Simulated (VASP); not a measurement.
# Ni: single point with revPBE

Ni:

```
Ni
1.0
     0.00000    1.79383    1.79383
     1.79383    0.00000    1.79383
     1.79383    1.79383    0.00000
Ni
1
Direct
  0.00000 0.00000 0.00000
```

| Quantity | Value |
| --- | --- |
| Program | VASP 6.6.1 |
| Task | single point |
| Functional | revPBE |
| Potentials or basis | VASP PAW PBE potentials, release 64 (Ni) |
| Cutoff | 520 eV |
| k mesh | 8 × 8 × 8 |
| Occupations | methfessel-paxton, width 0.041 eV |
| Spin | no spin polarisation |

- Pressure: -7.1 GPa
- Band gap on the k mesh: zero (band 5 reaches 8.63 eV, above the bottom of band 6 at 7.75 eV)

Levels at points of the mesh, in eV from the Fermi level:
```
           k point  band 2  band 3  band 4  band 5  band 6  band 7  band 8  band 9
(0.00, 0.00, 0.00)   -1.70   -1.70   -1.70   -0.70   -0.70   23.28   26.82   26.82
(0.50, 0.00, 0.00)   -1.74   -1.74   -0.04   -0.03   -0.03    5.68   21.80   23.93
(0.50, 0.50, 0.00)   -3.37   -0.04    0.14    0.14    2.59    9.02   14.50   14.50
```

Run time: 5.5 s on 1 thread of AMD EPYC 7R13, with other jobs on the host, peak memory 0.09 GiB.

Caveat: the k points lie up to 0.38 Å⁻¹ apart; the PAW data sets were made with another functional, which shifts forces and pressure a little; the run has no spin polarisation. Spin polarisation is off, so any magnetic state and its effect on volume and gap are missing.
